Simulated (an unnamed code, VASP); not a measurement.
MgF2 in VASP and in the unnamed code

Contents of INCAR:

```
PREC     = Accurate       # precision mode
ENCUT    = 520            # plane-wave cutoff, eV
EDIFF    = 1E-6           # SCF threshold, eV
ISMEAR   = -1             # smearing method
SIGMA    = 0.02           # smearing width, eV
LREAL    = False          # projectors in reciprocal space
LASPH    = True           # aspherical terms in the spheres
NELM     = 100            # most SCF steps
ALGO     = Normal         # electronic algorithm
ISIF     = 2              # what is computed and relaxed
LWAVE    = False          # write WAVECAR
LCHARG   = False          # write CHGCAR
GGA      = PE             # functional
NBANDS   = 15             # bands
```

The input KPOINTS:

```
Automatic mesh
0
Gamma
  10 10 10
```

The input POSCAR:

```
MgF2
1.0
    0.0000000000      2.3946352630      2.3946352630
    2.3946352630      0.0000000000      2.3946352630
    2.3946352630      2.3946352630      0.0000000000
Mg F
1 2
Direct
    0.0000000000      0.0000000000      0.0000000000
    0.2500000000      0.2500000000      0.2500000000
    0.7500000000      0.7500000000      0.7500000000
```

Input for the unnamed code:

```yaml
crystal:
  lattice:
    - [0.0, 2.394635263, 2.394635263]
    - [2.394635263, 0.0, 2.394635263]
    - [2.394635263, 2.394635263, 0.0]
  atoms:
    - { symbol: Mg, position: [0.0, 0.0, 0.0] }
    - { symbol: F, position: [0.25, 0.25, 0.25] }
    - { symbol: F, position: [0.75, 0.75, 0.75] }
kpoints:
  mp_grid: { grid: [10, 10, 10] }
  band_path:
    path:
      - [0.0, 0.0, 0.0]
      - [0.5, 0.0, 0.5]
      - [0.625, 0.25, 0.625]
      - [0.375, 0.375, 0.75]
      - [0.5, 0.5, 0.5]
      - [0.5, 0.25, 0.75]
      - [0.0, 0.5, 0.5]
    npoints: 1
hamiltonian:
  xc: pbe
scf:
  occupations: { method: fermi_dirac, width: 0.02 }
  n_extra_bands: 4
output:
  forces: true
  stress: true
  eigenvalues: true
```

Change from the starting cell: hydrostatic strain -2.7%.

Alike in both runs: task single point; functional PBE; k mesh 10 × 10 × 10; occupations fermi-dirac, width 0.02 eV; no spin polarisation.

|  | VASP | unnamed code |
| --- | --- | --- |
| version | VASP 6.6.1 | unnamed code |
| potentials or method | VASP PAW PBE potentials, release 64 (Mg, F) | plane waves, PAW |
| plane-wave cutoff (eV) | 520 | 420 |
| valence electrons in the cell | 16 | 24 |

```csv
,VASP,unnamed code,unnamed code less VASP
gap on the k mesh at the Fermi level (eV),7.05,7.09,+0.041
pressure (GPa),16.6,17.6,+1.06
```

With one functional, cell and mesh, what is left measures potentials, basis and numerics. VASP's potentials hold 16 valence electrons a cell and the unnamed code's 24, so a difference there can come from the potentials and not from the codes.

How long it took:

|  | VASP | unnamed code |
| --- | --- | --- |
| wall time | not given | 1.5 s |
| run on | 1 core | 4 threads |
| processor | Intel Xeon Platinum 8259CL (Skylake/Cascade Lake) | not recorded |
| launch command | `mpirun -np 1 vasp_std > vasp.out` | `dft run input.yaml --threads 4 --pin off --max-ram 3686MiB --backend cpu --events-out ev --progress --plain --runs-dir out` |

Each time is that of a single run on a shared host, so it is rough. A time includes anything else that the run computed. The unnamed code was a development build. These times show the scale of the cost.
